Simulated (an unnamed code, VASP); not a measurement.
# Ti7SiO15 in VASP and in the unnamed code

```
CELL_PARAMETERS angstrom
4.64354 4.64354 0.00000
-4.64354 4.64354 0.00000
0.00000 0.00000 5.92737
ATOMIC_POSITIONS crystal
Ti 0.99899 0.48988 0.03705
Ti 0.50168 0.00806 0.01029
Ti 0.99963 0.99427 0.28118
Ti 0.01131 0.49083 0.53426
Ti 0.49475 0.04077 0.51468
Ti 0.99735 0.98703 0.78130
Ti 0.50875 0.55252 0.73826
Si 0.51057 0.50236 0.24526
O 0.20027 0.48942 0.24176
O 0.70333 0.00579 0.21660
O 0.99579 0.19518 0.97229
O 0.99879 0.78555 0.98118
O 0.49862 0.68262 0.01747
O 0.29579 0.00802 0.21628
O 0.78595 0.48969 0.23348
O 0.21006 0.48684 0.74199
O 0.69475 0.99285 0.72518
O 0.99901 0.19604 0.48164
O 0.49826 0.68725 0.46118
O 0.00191 0.78780 0.47916
O 0.50205 0.31055 0.45300
O 0.29865 0.99756 0.72601
O 0.79205 0.49375 0.72886
```

Alike in both runs: functional PBE; k mesh 1 × 1 × 1; occupations fermi-dirac, width 0.01 eV; no spin polarisation.

The unnamed code relaxed the structure, and its values are those at the end. VASP's run is a single point on that final structure, the one shown.

|  | VASP | unnamed code |
| --- | --- | --- |
| version | VASP 6.6.1 | unnamed code |
| potentials or method | VASP PAW PBE potentials, release 64 (Ti_sv, Si, O_h) | plane-wave PAW DFT |
| plane-wave cutoff (eV) | 1000 | 420 |
| valence electrons in the cell | 178 | 178 |

```csv
,VASP,unnamed code,unnamed code less VASP
rms of the force components (eV/Å),0.033,0.004,-0.0288
```

Cost of the runs:

|  | VASP | unnamed code |
| --- | --- | --- |
| wall time | not given | 6.6 s |
| run on | 1 core | 8 threads |
| processor | Intel Xeon Platinum 8559C (Emerald Rapids) | Intel Xeon Platinum 8488C (Sapphire Rapids) |
| launch command | `mpirun -np 1 vasp_gam > vasp.out` | `dft run input.yaml --threads 8 --pin off --max-ram 19783MiB --backend cpu --events-out ev --progress --plain --runs-dir out` |

Each run was timed once on a host shared with other jobs, which can slow it. The unnamed code's time covers its whole relaxation, of 15 steps. The unnamed code was a development build. These times show the scale of the cost.
